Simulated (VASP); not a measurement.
# Hf12HC12 in VASP: single point with PBE

Aim: the single point of Hf12HC12 with PBE.

All numbers are computed with VASP 6.6.1; they aren't measurements. Logs are shortened: lines on timing, memory, paths and dates and some standing lists are left out, and cuts for length are marked.

### 1 The cell of the first run

The cell holds a slab with vacuum, 25 atoms: a = 6.578 Å, b = 6.578 Å, c = 20.084 Å, α = 90.00°, β = 90.00°, γ = 90.00°.

### 2 Single point, PBE

The input, INCAR:

```
SYSTEM = Hf12HC12
ALGO = Normal
DIPOL = 0.5 0.5 0.320
EDIFF = 1E-6
ENCUT = 520
GGA = PE
IDIPOL = 3
ISIF = 2
ISMEAR = 0
LASPH = .True.
LCHARG = .False.
LDIPOL = .True.
LREAL = Auto
LWAVE = .False.
NBANDS = 102
NELM = 100
PREC = Accurate
SIGMA = 0.1
```

The input, KPOINTS:

```
k-points
0
Gamma
  4 4 1
  0 0 0
```

The input, POSCAR:

```
Hf12HC12
1.0
    6.5782051141      0.0000000000      0.0000000000
    0.0000000000      6.5782051141      0.0000000000
    0.0000000000      0.0000000000     20.0841322453
Hf C H
12 12 1
Direct
    0.0000000000      0.0000000000      0.1991622018
    0.0000000000      0.5000000000      0.1991622018
    0.5000000000      0.0000000000      0.1991622018
    0.5000000000      0.5000000000      0.1991622018
    0.2500000000      0.2500000000      0.3119533864
    0.2500000000      0.7500000000      0.3119533864
    0.7500000000      0.2500000000      0.3119533864
    0.7500000000      0.7500000000      0.3119533864
    0.0000000000      0.0000000000      0.4231522706
    0.0000000000      0.5000000000      0.4231522706
    0.5000000000      0.0000000000      0.4231522706
    0.5000000000      0.5000000000      0.4231522706
    0.2500000000      0.2500000000      0.1991622018
    0.2500000000      0.7500000000      0.1991622018
    0.7500000000      0.2500000000      0.1991622018
    0.7500000000      0.7500000000      0.1991622018
    0.0000000000      0.0000000000      0.3115316063
    0.0000000000      0.5000000000      0.3115316063
    0.5000000000      0.0000000000      0.3115316063
    0.5000000000      0.5000000000      0.3115316063
    0.2500000000      0.2500000000      0.4274086697
    0.2500000000      0.7500000000      0.4274086697
    0.7500000000      0.2500000000      0.4274086697
    0.7500000000      0.7500000000      0.4274086697
    0.3750000000      0.5000000000      0.5109408395
```

Potentials or basis: VASP PAW PBE potentials, release 64 (Hf_pv, C, H).

The run is started by

```sh
$ cat potpaw_PBE.64/Hf_pv/POTCAR potpaw_PBE.64/C/POTCAR potpaw_PBE.64/H/POTCAR > POTCAR
$ mpirun -np 1 vasp_std > vasp.out
```

OUTCAR:

```text
SYSTEM = Hf12HC12
   EDIFF = 1E-6
   ENCUT = 520
   GGA = PE
   ISIF = 2
   ISMEAR = 0
   LASPH = .True.
   LREAL = Auto
   NELM = 100
   PREC = Accurate

 ion  position               nearest neighbor table
   1  0.000  0.000  0.199-  17 2.26  14 2.33  15 2.33  16 2.33  13 2.33   6 3.25   7 3.25   8 3.25
                             5 3.25   3 3.29   2 3.29   2 3.29   3 3.29
   2  0.000  0.500  0.199-  18 2.26  14 2.33  15 2.33  16 2.33  13 2.33   6 3.25   7 3.25   8 3.25
                             5 3.25   4 3.29   1 3.29   1 3.29   4 3.29
   3  0.500  0.000  0.199-  19 2.26  14 2.33  15 2.33  16 2.33  13 2.33   6 3.25   7 3.25   8 3.25
                             5 3.25   4 3.29   1 3.29   4 3.29   1 3.29
   4  0.500  0.500  0.199-  20 2.26  14 2.33  15 2.33  16 2.33  13 2.33   6 3.25   7 3.25   8 3.25
                             5 3.25   3 3.29   2 3.29   3 3.29   2 3.29
   5  0.250  0.250  0.312-  13 2.27  21 2.32  18 2.33  19 2.33  20 2.33  17 2.33  11 3.22  12 3.22
                             9 3.22  10 3.22   3 3.25   4 3.25   1 3.25   2 3.25   6 3.29   7 3.29
   6  0.250  0.750  0.312-  14 2.27  22 2.32  18 2.33  19 2.33  20 2.33  17 2.33  11 3.22  12 3.22
                             9 3.22  10 3.22   3 3.25   4 3.25   1 3.25   2 3.25   5 3.29   8 3.29
   7  0.750  0.250  0.312-  15 2.27  23 2.32  18 2.33  19 2.33  20 2.33  17 2.33  11 3.22  12 3.22
                             9 3.22  10 3.22   3 3.25   4 3.25   1 3.25   2 3.25   5 3.29   8 3.29
   8  0.750  0.750  0.312-  16 2.27  24 2.32  18 2.33  19 2.33  20 2.33  17 2.33  11 3.22  12 3.22
                             9 3.22  10 3.22   3 3.25   4 3.25   1 3.25   2 3.25   6 3.29   7 3.29
   9  0.000  0.000  0.423-  17 2.24  21 2.33  22 2.33  23 2.33  24 2.33   6 3.22   7 3.22   8 3.22
                             5 3.22  11 3.29  10 3.29  10 3.29  11 3.29
  10  0.000  0.500  0.423-  18 2.24  21 2.33  22 2.33  23 2.33  24 2.33   6 3.22   7 3.22   8 3.22
                             5 3.22  12 3.29   9 3.29   9 3.29  12 3.29
  11  0.500  0.000  0.423-  19 2.24  21 2.33  22 2.33  23 2.33  24 2.33   6 3.22   7 3.22   8 3.22
                             5 3.22  12 3.29   9 3.29  12 3.29   9 3.29
  12  0.500  0.500  0.423-  25 1.95  20 2.24  22 2.33  23 2.33  24 2.33  21 2.33   7 3.22   8 3.22
                             5 3.22   6 3.22  10 3.29  11 3.29  11 3.29  10 3.29
  13  0.250  0.250  0.199-   5 2.27   2 2.33   3 2.33   4 2.33   1 2.33
  14  0.250  0.750  0.199-   6 2.27   2 2.33   3 2.33   4 2.33   1 2.33
  15  0.750  0.250  0.199-   7 2.27   2 2.33   3 2.33   4 2.33   1 2.33
  16  0.750  0.750  0.199-   8 2.27   2 2.33   3 2.33   4 2.33   1 2.33
  17  0.000  0.000  0.312-   9 2.24   1 2.26   6 2.33   7 2.33   8 2.33   5 2.33
  18  0.000  0.500  0.312-  10 2.24   2 2.26   6 2.33   7 2.33   8 2.33   5 2.33
  19  0.500  0.000  0.312-  11 2.24   3 2.26   6 2.33   7 2.33   8 2.33   5 2.33
  20  0.500  0.500  0.312-  12 2.24   4 2.26   6 2.33   7 2.33   8 2.33   5 2.33
  21  0.250  0.250  0.427-   5 2.32   9 2.33  10 2.33  11 2.33  12 2.33
  22  0.250  0.750  0.427-   6 2.32   9 2.33  10 2.33  11 2.33  12 2.33
  23  0.750  0.250  0.427-   7 2.32   9 2.33  10 2.33  11 2.33  12 2.33
  24  0.750  0.750  0.427-   8 2.32   9 2.33  10 2.33  11 2.33  12 2.33
  25  0.375  0.500  0.511-  12 1.95

  LATTYP: Found a simple tetragonal cell.
 ALAT       =     6.5782051141
 C/A-ratio  =     3.0531325638

  Lattice vectors:

 A1 = (   6.5782051141,   0.0000000000,   0.0000000000)
 A2 = (   0.0000000000,   6.5782051141,   0.0000000000)
 A3 = (   0.0000000000,   0.0000000000,  20.0841322453)

Analysis of symmetry for initial positions (statically):
=====================================================================
 Subroutine PRICEL returns:
 Original cell was already a primitive cell.

 Routine SETGRP: Setting up the symmetry group for a
 simple tetragonal supercell.

 Subroutine GETGRP returns: Found  2 space group operations
 (whereof  2 operations were pure point group operations)
 out of a pool of 16 trial point group operations.

The static configuration has the point symmetry C_1h.

Analysis of symmetry for dynamics (positions and initial velocities):
=====================================================================
 Subroutine PRICEL returns:
 Original cell was already a primitive cell.

 Routine SETGRP: Setting up the symmetry group for a
 simple tetragonal supercell.

 Subroutine GETGRP returns: Found  2 space group operations
 (whereof  2 operations were pure point group operations)
 out of a pool of 16 trial point group operations.

The dynamic configuration has the point symmetry C_1h.

 Subroutine INISYM returns: Found  2 space group operations
 (whereof  2 operations are pure point group operations),
 and found     1 'primitive' translations

----------------------------------------------------------------------------------------

                                     Primitive cell

  volume of cell :     869.0963

  direct lattice vectors                    reciprocal lattice vectors
     6.578205114  0.000000000  0.000000000     0.152017151  0.000000000  0.000000000
     0.000000000  6.578205114  0.000000000     0.000000000  0.152017151  0.000000000
     0.000000000  0.000000000 20.084132245     0.000000000  0.000000000  0.049790550

  length of vectors
[... 61 lines left out ...]
Automatic generation of k-mesh.
 Grid dimensions read from file:
 generate k-points for:    4    4    1

 Generating k-lattice:

  Cartesian coordinates                     Fractional coordinates (reciprocal lattice)
     0.038004288  0.000000000  0.000000000     0.250000000  0.000000000  0.000000000
     0.000000000  0.038004288  0.000000000     0.000000000  0.250000000  0.000000000
     0.000000000  0.000000000  0.049790550     0.000000000  0.000000000  1.000000000

  Length of vectors
     0.038004288  0.038004288  0.049790550

  Shift w.r.t. Gamma in fractional coordinates (k-lattice)
     0.000000000  0.000000000  0.000000000

 Subroutine IBZKPT returns following result:
 ===========================================

 Found      9 irreducible k-points:

 Following reciprocal coordinates:
            Coordinates               Weight
  0.000000  0.000000  0.000000      1.000000
  0.250000  0.000000  0.000000      2.000000
  0.000000  0.250000  0.000000      2.000000
  0.500000  0.000000  0.000000      1.000000
  0.000000  0.500000  0.000000      1.000000
  0.250000  0.250000  0.000000      4.000000
  0.500000  0.250000  0.000000      2.000000
 -0.250000  0.500000  0.000000      2.000000
  0.500000  0.500000  0.000000      1.000000
   k-points           NKPTS =      9   k-points in BZ     NKDIM =      9   number of bands    NBANDS=    102
   number of dos      NEDOS =    301   number of ions     NIONS =     25
   total plane-waves  NPLWV = 375000
   dimension x,y,z NGX =    50 NGY =   50 NGZ =  150
   dimension x,y,z NGXF=   100 NGYF=  100 NGZF=  300
   ions per type =              12  12   1
   NGX,Y,Z   is equivalent  to a cutoff of  12.64, 12.64, 12.42 a.u.
   NGXF,Y,Z  is equivalent  to a cutoff of  25.27, 25.27, 24.83 a.u.
 SYSTEM =  Hf12HC12
   PREC   = accura    normal or accurate (medium, high low for compatibility)
   ISTART =      0    job   : 0-new  1-cont  2-samecut
   ICHARG =      2    charge: 1-file 2-atom 10-const
   ISPIN  =      1    spin polarized calculation?
   LNONCOLLINEAR =      F non collinear calculations
   LSORBIT =      F    spin-orbit coupling
   LASPH  =      T    aspherical Exc in radial PAW
   ENCUT  =  520.0 eV  38.22 Ry    6.18 a.u.  12.23 12.23 37.34*2*pi/ulx,y,z
   NELM   =    100;   NELMIN=  2; NELMDL= -5     # of ELM steps
   EDIFF  = 0.1E-05   stopping-criterion for ELM
   LREAL  =      T    real-space projection
   EDIFFG = 0.1E-04   stopping-criterion for IOM
   NSW    =      0    number of steps for IOM
   IBRION =     -1    ionic relax: 0-MD 1-quasi-New 2-CG
   NFREE  =      0    steps in history (QN), initial steepest desc. (CG)
   ISIF   =      2    stress and relaxation
   ISYM   =      2    0-nonsym 1-usesym 2-fastsym
   POTIM  = 0.5000    time-step for ionic-motion
   TEBEG  =    0.0;   TEEND  =   0.0 temperature during run
   PSTRESS=    0.0 pullay stress
   NELECT =     169.0000    total number of electrons
   NUPDOWN=      -1.0000    fix difference up-down
   EMIN   =  10.00;   EMAX   =-10.00  energy-range for DOS
   EFERMI =   0.00;   METHOD = LEGACY
   ISMEAR =     0;   SIGMA  =   0.10  broadening in eV -4-tet -1-fermi 0-gaus
   EFERMI_NEDOS =   21; number of points for ismear=-14 and -15
   IALGO  =     38    algorithm
   IMIX   =      4    mixing-type and parameters
     AMIX     =   0.40;   BMIX     =  1.00
     AMIX_MAG =   1.60;   BMIX_MAG =  1.00
  volume/ion in A,a.u.               =      34.76       234.60
  Fermi-wavevector in a.u.,A,eV,Ry     =   0.948450  1.792311 12.239221  0.899557
  Thomas-Fermi vector in A             =   2.076640
   LORBIT       =      0    0 simple, 1 ext, 2 COOP (PROOUT), +10 PAW based schemes
   GGA     = PE    functional components
   LHFCALC =     F    Hartree Fock is set to
   AEXX    =    0.0000 exact exchange contribution
   IVDW    =     0    specifies the selected vdW correction
   LEPSILON=     F    determine dielectric tensor
   LRPA    =     F    only Hartree local field effects (RPA)
 non-spin polarized calculation
 Gauss-broadening in eV      SIGMA  =   0.10
  energy-cutoff  :      520.00
  volume of cell :      869.10
 maximum number of plane-waves:     23491
 NGX is ok and might be reduce to    50

 dipolmoment           0.000000      0.000000     -0.555356 electrons x Angstroem

 number of electron     168.9999971 magnetization

 dipolmoment           0.000000      0.000000      0.271098 electrons x Angstroem

 Free energy of the ion-electron system (eV)
  ---------------------------------------------------
  ext. energy  EPLUGINS =         0.00000000
  ---------------------------------------------------
  free energy    TOTEN  =      -244.82137959 eV

  energy without entropy =     -244.79162396  energy(sigma->0) =     -244.80650178

 E-fermi :  -0.6589     XC(G=0):  -5.1944

 val. band max:       -0.7091964377   @ k =  -0.2500   0.5000   0.0000
 cond. band min:      -0.6205377477   @ k =   0.0000   0.0000   0.0000
 fundamental gap:      0.0886586900
 Fermi energy:        -0.6589160673

 k-point     1 :       0.0000    0.0000    0.0000
  band No.  band energies     occupation
      1     -31.0767      2.00000
      2     -31.0475      2.00000
      3     -31.0115      2.00000
      4     -30.9444      2.00000
      5     -30.9251      2.00000
      6     -30.9247      2.00000
[... 880 lines left out ...]
     95       2.6124      0.00000
     96       2.6878      0.00000
 [bands above 96 left out]

------------------------ aborting loop because EDIFF is reached ----------------------------------------

 vacuum level on the upper side and lower side of the slab       (xc-potential included)         0.411        -0.645

  FORCE on cell =-STRESS in cart. coord.  units (eV):
  Direction    XX          YY          ZZ          XY          YZ          ZX
  --------------------------------------------------------------------------------------
  -------------------------------------------------------------------------------------
  Total      -16.5651333    -15.4420634      0.4048529      0.0000000      0.0000000     -0.3119513
  in kB      -30.5377913    -28.4674141      0.7463455      0.0000000      0.0000000     -0.5750815
  external PRESSURE =     -19.4196200 kB  Pullay stress =       0.0000000 kB

 VOLUME and BASIS-vectors are now :
 -----------------------------------------------------------------------------
  energy-cutoff  :      520.00
  volume of cell :      869.10
      direct lattice vectors                 reciprocal lattice vectors
     6.578205114  0.000000000  0.000000000     0.152017151  0.000000000  0.000000000
     0.000000000  6.578205114  0.000000000     0.000000000  0.152017151  0.000000000
     0.000000000  0.000000000 20.084132245     0.000000000  0.000000000  0.049790550

 POSITION                                       TOTAL-FORCE (eV/Angst)
 -----------------------------------------------------------------------------------
      0.00000      0.00000      4.00000         0.062985      0.000000      0.911838
      0.00000      3.28910      4.00000         0.034964      0.000000      0.666061
      3.28910      0.00000      4.00000        -0.042281      0.000000      0.709812
      3.28910      3.28910      4.00000        -0.038253      0.000000      0.734570
      1.64455      1.64455      6.26531         0.098020      0.109562      0.127265
      1.64455      4.93365      6.26531         0.098020     -0.109562      0.127265
[... 17 lines left out ...]
      4.93365      4.93365      8.58413         0.081527     -0.004492     -0.349696
      2.46683      3.28910     10.26180        -0.243653      0.000000      0.013394
 -----------------------------------------------------------------------------------
    total drift:                               -0.000185      0.000000     -0.021773

  FREE ENERGIE OF THE ION-ELECTRON SYSTEM (eV)
  ---------------------------------------------------
  free  energy   TOTEN  =      -244.8213795926 eV

  energy  without entropy=     -244.7916239650  energy(sigma->0) =     -244.80650178

 vacuum level on the upper side and lower side of the slab         4.007         2.922
```

Run time: 42 min. Hardware: 1 thread of Intel Xeon Platinum 8488C (Sapphire Rapids), shared host; peak memory 1.1 GiB.

What came out:

```
Free energy            : -244.8214 eV
Largest force          : 1.589 eV/Å
Band gap on the k mesh : zero (an odd number of electrons rules out a gap without spin polarisation)
```

Forces on the atoms (eV/Å):
```
Hf   0.063  0.000  0.912
Hf   0.035  0.000  0.666
Hf  -0.042  0.000  0.710
Hf  -0.038  0.000  0.735
Hf   0.098  0.110  0.127
Hf   0.098 -0.110  0.127
Hf   0.100 -0.143  0.080
Hf   0.100  0.143  0.080
Hf   0.304  0.000  0.110
Hf   0.134  0.000  0.509
Hf  -0.171  0.000  0.156
Hf   0.506  0.000  1.506
C   -0.011  0.006 -0.720
C   -0.011 -0.006 -0.720
C   -0.022  0.023 -0.686
C   -0.022 -0.023 -0.686
C   -0.110  0.000 -0.278
C   -0.023  0.000 -0.045
C    0.048  0.000 -0.121
C   -0.284  0.000 -0.692
C   -0.336 -0.813 -0.542
C   -0.336  0.813 -0.542
C    0.082  0.004 -0.350
C    0.082 -0.004 -0.350
H   -0.244  0.000  0.013
```

Levels at points of the mesh, in eV from the Fermi level:
| k point | band 83 | band 84 | band 85 | band 86 | band 87 | band 88 |
| --- | --- | --- | --- | --- | --- | --- |
| (0.00, 0.00, 0.00) | 0.04 | 0.13 | 0.13 | 0.35 | 0.48 | 0.98 |
| (0.50, 0.00, 0.00) | -1.14 | -1.11 | -0.34 | 0.82 | 1.06 | 1.80 |
| (0.00, 0.50, 0.00) | -1.13 | -1.11 | -0.15 | 0.83 | 0.89 | 1.81 |
| (0.50, 0.50, 0.00) | -0.82 | -0.81 | 0.04 | 0.78 | 0.80 | 0.85 |

Caveat: spin-orbit coupling is left out, which moves the levels of the heavy elements; an odd number of electrons without spin polarisation forces a metal; a magnetic or distorted state may lie lower.

The gap in the log of VASP goes by the Fermi energy; the results here count the filled bands.